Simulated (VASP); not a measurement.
# CuI (F-43m) in VASP: notebook, part 2 of 2

VASP 6.6.1.

### Step 4. Single point, PBE

File INCAR:

```
  ALGO = Normal
  EDIFF = 1E-6
  ENCUT = 600
  GGA = PE
  GGA_COMPAT = False
  ISIF = 2
  ISMEAR = 0
  LASPH = True
  LCHARG = True
  LELF = True
  LREAL = False
  LVHAR = True
  LWAVE = False
  NBANDS = 16
  NELM = 120
  PREC = Accurate
  SIGMA = 0.01
```

File KPOINTS:

```
k-points
0
Gamma
  6 6 6
```

File POSCAR:

```
CuI
1.0
    0.0000000000      3.0120291112      3.0120291112
    3.0120291112      0.0000000000      3.0120291112
    3.0120291112      3.0120291112      0.0000000000
Cu I
1 1
Direct
    0.0000000000      0.0000000000      0.0000000000
    0.2500000000      0.2500000000      0.2500000000
```

The run is started by

```console
cat potpaw_PBE.64/Cu/POTCAR potpaw_PBE.64/I/POTCAR > POTCAR
mpirun -np 1 vasp_std > vasp.out
```

It took 28 s on 1 thread of Intel Xeon 8481C, shared host; peak memory 0.21 GiB.

The run converged. Its results:

| Property | Result |
| --- | --- |
| Free energy | -5.5544 eV |
| Pressure | 1.2 GPa |
| Band gap on the k mesh | 1.19 eV |

Levels at points of the mesh, in eV from the valence-band top:
```csv
k point,band 7,band 8,band 9,band 10,band 11,band 12
"(0.00, 0.00, 0.00)",0.00,0.00,0.00,1.19,4.85,4.85
"(0.50, 0.00, 0.00)",-1.86,-0.74,-0.74,2.17,5.39,5.39
"(0.50, 0.50, 0.00)",-1.84,-1.56,-1.56,2.68,2.90,9.32
```

Caveat: spin-orbit coupling is left out, which moves the levels of the heavy elements.

### Step 5. The runs side by side

| smearing | gap on the mesh (eV) | pressure (GPa) |
| --- | --- | --- |
| gaussian 0.2 eV | 1.19 | 1.2 |
| fermi-dirac 0.5 eV | 1.26 | 2.1 |
| gaussian 0.01 eV | 1.19 | 1.2 |

Alike in all rows: task single point; level PBE; potentials or basis VASP PAW PBE potentials, release 64 (Cu, I); no spin polarisation; cell as given; k mesh 6 × 6 × 6; cutoff (eV) 600.

Caveats: spin-orbit coupling is left out, which moves the levels of the heavy elements; so wide a smearing shifts energies and pressures (at least some runs).

Absolute energies hang on the potentials; compare differences alone.
